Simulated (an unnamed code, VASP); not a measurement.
**TeS2 in VASP and in the unnamed code**

```
Te S
1.0
     3.48143    0.00000    0.00000
    -1.74071    3.01501    0.00000
     0.00000    0.00000    5.57029
Te S
1 2
Direct
  0.00000 0.00000 0.00000
  0.33333 0.66667 0.25000
  0.66667 0.33333 0.75000
```

Alike in both runs: task relaxation of cell and atoms; functional PBE; k mesh 11 × 11 × 6; occupations fermi-dirac, width 0.08 eV; no spin polarisation.

```csv
,VASP,unnamed code
version,VASP 6.6.1,unnamed code
potentials or method,"VASP PAW PBE potentials, release 64 (Te, S)","PAW with the unnamed code's default frozen-core files, scalar-relativistic"
plane-wave cutoff (eV),600,420
valence electrons in the cell,18,28
```

VASP gave:

```
relaxed volume (Å³/atom)                                     : 28.10
relaxed cell length with the largest relative difference (Å) : 6.637
```

**Question.** Which values does the unnamed code return?

**Answer.** Relaxed volume (Å³/atom): 28.66; relaxed cell length with the largest relative difference (Å): 6.753.

VASP's potentials hold 18 valence electrons a cell and the unnamed code's 28, so a difference there can come from the potentials and not from the codes.

Spin-orbit coupling is off throughout. Noted on VASP's run: the volume moved by over 15 %.
